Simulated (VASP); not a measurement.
## Cr: relaxation of cell and atoms with r2SCAN

Cr:

```
Cr
1.0
     0.00000    2.52977    2.52977
     2.52977    0.00000    2.52977
     2.52977    2.52977    0.00000
Cr
2
Direct
  0.12500 0.12500 0.12500
  0.87500 0.87500 0.87500
```

This isn't the form of Cr at room conditions, which is bcc.

```yaml
Program: VASP 6.6.1
Task: relaxation of cell and atoms
Functional: r2SCAN
Potentials_or_basis: VASP PAW PBE potentials, release 64 (Cr_pv)
Cutoff: 550 eV
k_mesh: 11 × 11 × 11
Occupations: fermi-dirac, width 0.1 eV
Spin: no spin polarisation
Dipole_correction: no
Further_INCAR_settings: ALGO = Normal; EDIFF = 1e-07; IBRION = 2; EDIFFG = -0.01; NSW = 80; ISIF = 3
```

| Quantity | Value |
| --- | --- |
| Relaxed volume | 16.24 Å³/atom |
| Relaxed cell | a = 3.582 Å, b = 3.582 Å, c = 3.582 Å, α = 60.00°, β = 60.00°, γ = 60.00° |
| Space group after relaxing (to 0.1 Å) | Fd-3m (No. 227) |
| Energy gained by relaxing | 0.1 meV/atom |
| Ionic steps | 3 |
| Pressure after relaxing | 0.0 GPa |
| Band gap on the k mesh | zero (bands 12 and 13 overlap by 0.75 eV) |

Step by step:
```tsv
step	energy change (eV)	largest force (eV/Å)	pressure (GPa)	volume (Å³)
1	0.0000	0.0000	0.35	32.38
2	-0.0001	0.0000	-0.20	32.55
3	-0.0001	0.0000	-0.01	32.49
```

Final structure:
```cif
data_structure
_symmetry_space_group_name_H-M 'P 1'
_symmetry_Int_Tables_number 1
_cell_length_a 3.5816
_cell_length_b 3.5816
_cell_length_c 3.5816
_cell_angle_alpha 60.000
_cell_angle_beta 60.000
_cell_angle_gamma 60.000
_cell_volume 32.49
loop_
_atom_site_label
_atom_site_type_symbol
_atom_site_fract_x
_atom_site_fract_y
_atom_site_fract_z
_atom_site_occupancy
Cr1 Cr 0.12500 0.12500 0.12500 1
Cr2 Cr 0.87500 0.87500 0.87500 1
```

Levels at points of the mesh, in eV from the Fermi level:
| k point | band 10 | band 11 | band 12 | band 13 | band 14 | band 15 |
| --- | --- | --- | --- | --- | --- | --- |
| (0.00, 0.00, 0.00) | -1.18 | -1.18 | -1.18 | 1.19 | 1.19 | 1.19 |

It took 7.8 min on 1 thread of Intel(R) Xeon(R) Platinum 8375C CPU @ 2.90GHz (Ice Lake), with other jobs on the host, peak memory 0.18 GiB.

Caveat: the PAW data sets were made with another functional, which shifts forces and pressure a little; the run has no spin polarisation. Spin polarisation is off, so any magnetic state and its effect on volume and gap are missing.
